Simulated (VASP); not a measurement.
# AlN (P6_3mc) in VASP: single point with PBE

Aim: the single point of AlN with PBE.

Everything below comes from runs of VASP 6.6.1. Logs are shortened: lines on timing, memory, paths and dates and some standing lists are left out, and cuts for length are marked.

**1. The cell of the first run**

It takes space group P6_3mc (No. 186, hexagonal). The conventional cell has a = 3.130 Å, b = 3.130 Å, c = 5.017 Å, α = 90.00°, β = 90.00°, γ = 120.00°. Within 2.5 Å of Al (site symmetry 3m) lie 4 N at 1.90 to 1.91 Å. Within 2.5 Å of N (site symmetry 3m) lie 4 Al at 1.90 to 1.91 Å.

**2. Single point, PBE**

The input, INCAR:

```
ALGO = Normal
EDIFF = 1E-6
ENCUT = 520
GGA = PE
ISIF = 2
ISMEAR = 0
LASPH = True
LCHARG = False
LREAL = False
LWAVE = False
NBANDS = 16
NELM = 80
PREC = Accurate
SIGMA = 0.01
```

The input, KPOINTS:

```
k-points
0
Gamma
  10 10 6
```

The input, POSCAR:

```
AlN
1.0
    3.1297569663      0.0000000289      0.0000000000
   -1.5648785082      2.7104490260      0.0000000000
    0.0000000000      0.0000000000      5.0174032534
Al N
2 2
Direct
    0.6666666667      0.3333333333      0.4992353735
    0.3333333333      0.6666666667      0.9992353735
    0.6666666667      0.3333333333      0.8807646265
    0.3333333333      0.6666666667      0.3807646265
```

Potentials or basis: VASP PAW PBE potentials, release 64 (Al, N).

Launch:

```console
cat potpaw_PBE.64/Al/POTCAR potpaw_PBE.64/N/POTCAR > POTCAR
mpirun -np 1 vasp_std > vasp.out
```

OUTCAR:

```text
EDIFF = 1E-6
   ENCUT = 520
   GGA = PE
   ISIF = 2
   ISMEAR = 0
   LASPH = True
   LREAL = False
   NELM = 80
   PREC = Accurate

 ion  position               nearest neighbor table
   1  0.667  0.333  0.499-   4 1.90   4 1.90   4 1.90   3 1.91   2 3.09   2 3.09   2 3.09   2 3.09
                             2 3.09   2 3.09
   2  0.333  0.667  0.999-   3 1.90   3 1.90   3 1.90   4 1.91   1 3.09   1 3.09   1 3.09   1 3.09
                             1 3.09   1 3.09
   3  0.667  0.333  0.881-   2 1.90   2 1.90   2 1.90   1 1.91
   4  0.333  0.667  0.381-   1 1.90   1 1.90   1 1.90   2 1.91

  LATTYP: Found a hexagonal cell.
 ALAT       =     3.1297569663
 C/A-ratio  =     1.6031287117

  Lattice vectors:

 A1 = (   3.1297569663,   0.0000000289,   0.0000000000)
 A2 = (  -1.5648785082,   2.7104490260,   0.0000000000)
 A3 = (   0.0000000000,   0.0000000000,   5.0174032534)

Analysis of symmetry for initial positions (statically):
=====================================================================
 Subroutine PRICEL returns:
 Original cell was already a primitive cell.

 Routine SETGRP: Setting up the symmetry group for a
 hexagonal supercell.

 Subroutine GETGRP returns: Found 12 space group operations
 (whereof  6 operations were pure point group operations)
 out of a pool of 24 trial point group operations.

The static configuration has the point symmetry C_3v.
 The point group associated with its full space group is C_6v.

Analysis of symmetry for dynamics (positions and initial velocities):
=====================================================================
 Subroutine PRICEL returns:
 Original cell was already a primitive cell.

 Routine SETGRP: Setting up the symmetry group for a
 hexagonal supercell.

 Subroutine GETGRP returns: Found 12 space group operations
 (whereof  6 operations were pure point group operations)
 out of a pool of 24 trial point group operations.

The dynamic configuration has the point symmetry C_3v.
 The point group associated with its full space group is C_6v.

 Subroutine INISYM returns: Found 12 space group operations
 (whereof  6 operations are pure point group operations),
 and found     1 'primitive' translations

----------------------------------------------------------------------------------------

                                     Primitive cell

  volume of cell :      42.5629

[... 94 lines left out ...]
   EDIFFG = 0.1E-04   stopping-criterion for IOM
   NSW    =      0    number of steps for IOM
   IBRION =     -1    ionic relax: 0-MD 1-quasi-New 2-CG
   NFREE  =      0    steps in history (QN), initial steepest desc. (CG)
   ISIF   =      2    stress and relaxation
   ISYM   =      2    0-nonsym 1-usesym 2-fastsym
   POTIM  = 0.5000    time-step for ionic-motion
   TEBEG  =    0.0;   TEEND  =   0.0 temperature during run
   PSTRESS=    0.0 pullay stress
   NELECT =      16.0000    total number of electrons
   NUPDOWN=      -1.0000    fix difference up-down
   EMIN   =  10.00;   EMAX   =-10.00  energy-range for DOS
   EFERMI =   0.00;   METHOD = LEGACY
   ISMEAR =     0;   SIGMA  =   0.01  broadening in eV -4-tet -1-fermi 0-gaus
   EFERMI_NEDOS =   21; number of points for ismear=-14 and -15
   IALGO  =     38    algorithm
   IMIX   =      4    mixing-type and parameters
     AMIX     =   0.40;   BMIX     =  1.00
     AMIX_MAG =   1.60;   BMIX_MAG =  1.00
  volume/ion in A,a.u.               =      10.64        71.81
  Fermi-wavevector in a.u.,A,eV,Ry     =   1.181511  2.232733 18.993310  1.395969
  Thomas-Fermi vector in A             =   2.317783
   LORBIT       =      0    0 simple, 1 ext, 2 COOP (PROOUT), +10 PAW based schemes
   GGA     = PE    functional components
   LHFCALC =     F    Hartree Fock is set to
   AEXX    =    0.0000 exact exchange contribution
   IVDW    =     0    specifies the selected vdW correction
   LEPSILON=     F    determine dielectric tensor
   LRPA    =     F    only Hartree local field effects (RPA)
 non-spin polarized calculation
 Gauss-broadening in eV      SIGMA  =   0.01
  energy-cutoff  :      520.00
  volume of cell :       42.56
 maximum number of plane-waves:      1170
 NGX is ok and might be reduce to    24

 number of electron      15.9999998 magnetization

 Free energy of the ion-electron system (eV)
  ---------------------------------------------------
  ext. energy  EPLUGINS =         0.00000000
  ---------------------------------------------------
  free energy    TOTEN  =       -29.78052112 eV

  energy without entropy =      -29.78052112  energy(sigma->0) =      -29.78052112

 E-fermi :   6.0592     XC(G=0): -10.8287

 val. band max:        5.9679175333   @ k =   0.0000   0.0000   0.0000
 cond. band min:      10.0150710509   @ k =   0.0000   0.0000   0.0000
 fundamental gap:      4.0471535177
 Fermi energy:         6.0592348918

 k-point     1 :       0.0000    0.0000    0.0000
  band No.  band energies     occupation
      1      -9.1017      2.00000
      2      -7.0179      2.00000
      3       0.0608      2.00000
      4       5.1229      2.00000
      5       5.1229      2.00000
      6       5.7654      2.00000
[... 433 lines left out ...]
      3       0.6342      2.00000
      4       1.6199      2.00000
      5       2.9481      2.00000
      6       3.7108      2.00000
[... 8 lines left out ...]
     15      18.4336      0.00000
     16      20.6668      0.00000

 [... further k-points ...]

------------------------ aborting loop because EDIFF is reached ----------------------------------------

  FORCE on cell =-STRESS in cart. coord.  units (eV):
  Direction    XX          YY          ZZ          XY          YZ          ZX
  --------------------------------------------------------------------------------------
  -------------------------------------------------------------------------------------
  Total       -0.0501356     -0.0501356     -0.0364506      0.0000000     -0.0000000      0.0000000
  in kB       -1.8872360     -1.8872360     -1.3720938      0.0000000     -0.0000000      0.0000000
  external PRESSURE =      -1.7155219 kB  Pullay stress =       0.0000000 kB

 VOLUME and BASIS-vectors are now :
 -----------------------------------------------------------------------------
  energy-cutoff  :      520.00
  volume of cell :       42.56
      direct lattice vectors                 reciprocal lattice vectors
     3.129756966  0.000000029  0.000000000     0.319513625  0.184471282  0.000000000
    -1.564878508  2.710449026  0.000000000    -0.000000003  0.368942557  0.000000000
     0.000000000  0.000000000  5.017403253     0.000000000  0.000000000  0.199306284

 POSITION                                       TOTAL-FORCE (eV/Angst)
 -----------------------------------------------------------------------------------
      1.56488      0.90348      2.50487         0.000000     -0.000000      0.000182
     -0.00000      1.80697      5.01357        -0.000000      0.000000      0.000182
      1.56488      0.90348      4.41915        -0.000000      0.000000     -0.000182
     -0.00000      1.80697      1.91045         0.000000     -0.000000     -0.000182
 -----------------------------------------------------------------------------------
    total drift:                               -0.000000     -0.000000      0.000505

  FREE ENERGIE OF THE ION-ELECTRON SYSTEM (eV)
  ---------------------------------------------------
  free  energy   TOTEN  =       -29.7805211230 eV

  energy  without entropy=      -29.7805211230  energy(sigma->0) =      -29.78052112
```

OSZICAR:

```text
N       E                     dE             d eps       ncg     rms          rms(c)
DAV:   1     0.403556707152E+02    0.40356E+02   -0.72688E+03  1792   0.894E+02
DAV:   2    -0.309506676055E+02   -0.71306E+02   -0.65718E+02  2480   0.185E+02
DAV:   3    -0.344362392222E+02   -0.34856E+01   -0.34748E+01  2224   0.428E+01
DAV:   4    -0.344580551967E+02   -0.21816E-01   -0.21815E-01  2256   0.379E+00
DAV:   5    -0.344583447689E+02   -0.28957E-03   -0.28957E-03  2304   0.438E-01    0.121E+01
DAV:   6    -0.297655266124E+02    0.46928E+01   -0.10688E+01  2144   0.236E+01    0.411E+00
DAV:   7    -0.297922957815E+02   -0.26769E-01   -0.65874E-01  1928   0.571E+00    0.292E+00
DAV:   8    -0.297852098539E+02    0.70859E-02   -0.62177E-02  2016   0.230E+00    0.622E-01
DAV:   9    -0.297799638438E+02    0.52460E-02   -0.12451E-02  2408   0.823E-01    0.252E-01
DAV:  10    -0.297806035130E+02   -0.63967E-03   -0.23537E-03  1896   0.305E-01    0.137E-01
DAV:  11    -0.297805180987E+02    0.85414E-04   -0.17987E-04  2088   0.103E-01    0.343E-02
DAV:  12    -0.297805212834E+02   -0.31847E-05   -0.12286E-05  1976   0.279E-02    0.711E-03
DAV:  13    -0.297805211230E+02    0.16035E-06   -0.43497E-06  2128   0.160E-02
   1 F= -.29780521E+02 E0= -.29780521E+02  d E =-.572882E-41
```

It took 60 s on 1 thread of AMD EPYC 7R43 (Zen 3), shared host; peak memory 0.13 GiB.

What came out:

- Free energy: -29.7805 eV
- Pressure: -0.2 GPa
- Band gap on the k mesh: 4.05 eV

Levels at points of the mesh, in eV from the valence-band top:
```tsv
k point	band 4	band 5	band 6	band 7	band 8	band 9	band 10	band 11	band 12	band 13
(0.00, 0.00, 0.00)	-0.85	-0.85	-0.20	-0.20	0.00	4.05	6.51	10.46	11.03	11.03
(0.50, 0.00, 0.00)	-4.12	-3.30	-2.05	-1.74	-0.68	5.76	5.76	8.03	10.15	10.81
(0.00, 0.00, 0.50)	-3.30	-0.53	-0.53	-0.53	-0.53	6.31	6.31	10.17	10.17	11.35
(0.50, 0.00, 0.50)	-5.52	-1.44	-1.44	-1.35	-1.35	5.25	5.25	9.15	9.15	11.60
```

A k mesh can miss the band edges.
